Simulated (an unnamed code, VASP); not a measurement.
**Bi4Te in VASP and in the unnamed code**

```
CELL_PARAMETERS angstrom
-3.60676 3.60676 3.60676
3.60676 -3.60676 3.60676
3.60676 3.60676 -3.60676
ATOMIC_POSITIONS crystal
Bi 0.00000 0.00000 0.50000
Bi 0.50000 0.00000 0.00000
Bi 0.00000 0.50000 0.00000
Bi 0.50000 0.50000 0.50000
Te 0.00000 0.00000 0.00000
```

Change from the starting cell: species swapped into the Hg4Pt type (Im-3m, No. 229).

Alike in both runs: functional PBE; k mesh 4 × 4 × 4; occupations gaussian, width 0.1 eV; no spin polarisation.

The unnamed code relaxed the structure, and its values are those at the end. VASP's run is a single point on that final structure, the one shown.

|  | VASP | unnamed code |
| --- | --- | --- |
| version | VASP 6.6.1 | unnamed code |
| potentials or method | VASP PAW PBE potentials, release 64 (Bi_d, Te) | scalar-relativistic, plane waves, PAW |
| plane-wave cutoff (eV) | 520 | 420 |
| valence electrons in the cell | 66 | 76 |

```csv
,VASP,unnamed code,unnamed code less VASP
gap on the k mesh at the Fermi level (eV),none,none,-
pressure (GPa),0.2,0.2,+0.05
```

A gap of «none» marks a metal or a gap that the smearing closes. VASP's potentials hold 66 valence electrons a cell and the unnamed code's 76, so a difference there can come from the potentials and not from the codes.

Spin-orbit coupling is off throughout.

Run times:

- unnamed code: 17 s of wall time on 1 thread of an Arm Neoverse V1, started by `dft run input.yaml --threads 1 --pin off --max-ram 2560MiB --backend cpu --events-out ev --progress --plain --runs-dir out`.

Each time is that of a single run on a host shared with other jobs, which can slow it. The unnamed code's time covers its whole relaxation, of 4 steps. The unnamed code was a development build.
